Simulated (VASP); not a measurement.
Write the native input for VASP 6.6.1 that does the following.

```yaml
Task: single point
Functional: PBE
Potentials_or_basis: VASP PAW PBE potentials, release 64 (Ta_pv)
Cutoff: 500 eV
k_mesh: 12 × 12 × 12
Occupations: fermi-dirac, width 0.05 eV
Spin: collinear spin
Starting_moments: "[0.1] μB"
Fixed_moment: 0.1 μB
Dipole_correction: no
Further_INCAR_settings: ALGO = Normal; EDIFF = 1e-06; NBANDS = 16
```

The structure of Ta lies in POSCAR:

```
Ta
1.0
   -1.6512800000      1.6512800000      1.6512800000
    1.6512800000     -1.6512800000      1.6512800000
    1.6512800000      1.6512800000     -1.6512800000
Ta
1
Direct
    0.0000000000      0.0000000000      0.0000000000
```

These files were run (other wordings do the same):

INCAR

```
SYSTEM = Ta
  PREC = Accurate
  ENCUT = 500
  EDIFF = 1E-6
  ISMEAR = -1
  SIGMA = 0.05
  LREAL = .False.
  LASPH = .True.
  NELM = 200
  ALGO = Normal
  ISIF = 2
  LWAVE = .False.
  LCHARG = .True.
  ISPIN = 2
  MAGMOM = 0.1
  LORBIT = 11
  NUPDOWN = 0.1
  LMAXMIX = 4
  GGA = PE
  LELF = .True.
  LVHAR = .True.
  NBANDS = 16
  GGA_COMPAT = .False.
```

KPOINTS

```
regular mesh
0
Gamma
  12 12 12
  0 0 0
```

Potentials or basis: VASP PAW PBE potentials, release 64 (Ta_pv).

The run is started by

```sh
$ cat potpaw_PBE.64/Ta_pv/POTCAR > POTCAR
$ mpirun -np 1 vasp_std > vasp.out
```

It gave:

```json
{
  "Pressure": "2.6 GPa",
  "Net moment": "0.10 μB per cell",
  "Site moments": "Ta +0.06 μB",
  "Valence electrons inside the program's atomic spheres": "Ta 8.94"
}
```

Caveat: the total moment is fixed, so each spin has its own Fermi level and the state may be an excited one.

Run time: 22 s on 1 thread of Intel Xeon 8481C, with other jobs on the host, peak memory 0.17 GiB.
